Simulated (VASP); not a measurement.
Input of a VASP 6.6.1 run:

File INCAR:

```
  PREC = Accurate
  ENCUT = 520
  EDIFF = 1E-7
  ISMEAR = 0
  SIGMA = 0.1
  LREAL = False
  LASPH = True
  NELM = 60
  ALGO = Fast
  ISIF = 2
  LWAVE = False
  LCHARG = False
  GGA = PE
  NBANDS = 36
```

The input KPOINTS:

```
Automatic mesh
0
Gamma
  2 2 2
```

POSCAR

```
Cs
1.0
   10.4634229332      0.9167658212     -0.7124379960
   -1.8736862406      9.4022287026     -1.0605338272
   -3.4397252595     -5.5501239778      7.9122076097
Cs
6
Direct
    0.0272786264      0.6761424220     -0.1920431032
    0.3030217560      0.2881774143     -0.0262695222
    0.6237382953      0.9173926872      0.7230386700
    0.6412118992      0.0252190502      0.2918761340
   -0.0811001094      0.6107180991      0.2176349050
    0.2766184518      0.3068323647      0.4850974885
```

Potentials or basis: VASP PAW PBE potentials, release 64 (Cs_sv).

Command:

```console
$ cat potpaw_PBE.64/Cs_sv/POTCAR > POTCAR
$ mpirun -np 1 vasp_std > vasp.out
```

Q: Estimate the pressure.

A: 0.0 GPa.

Q: What does it give for the band gap on the k mesh?

A: Zero (bands 27 and 28 overlap by 0.52 eV).

Stress tensor (GPa, compression positive):
```
 0.01  0.05 -0.05
 0.05  0.00 -0.05
-0.05 -0.05  0.03
```

Caveat: the k points lie up to 0.38 Å⁻¹ apart, too coarse for converged energies and pressures of a metal; spin-orbit coupling is left out, which moves the levels of the heavy elements.

Timing: the PBE single point behind this (6 atoms in its input) took 3.4 min (wall time) on one MPI rank of Intel Xeon 6975P-C (Granite Rapids). The host was shared with other jobs, which can slow a run.
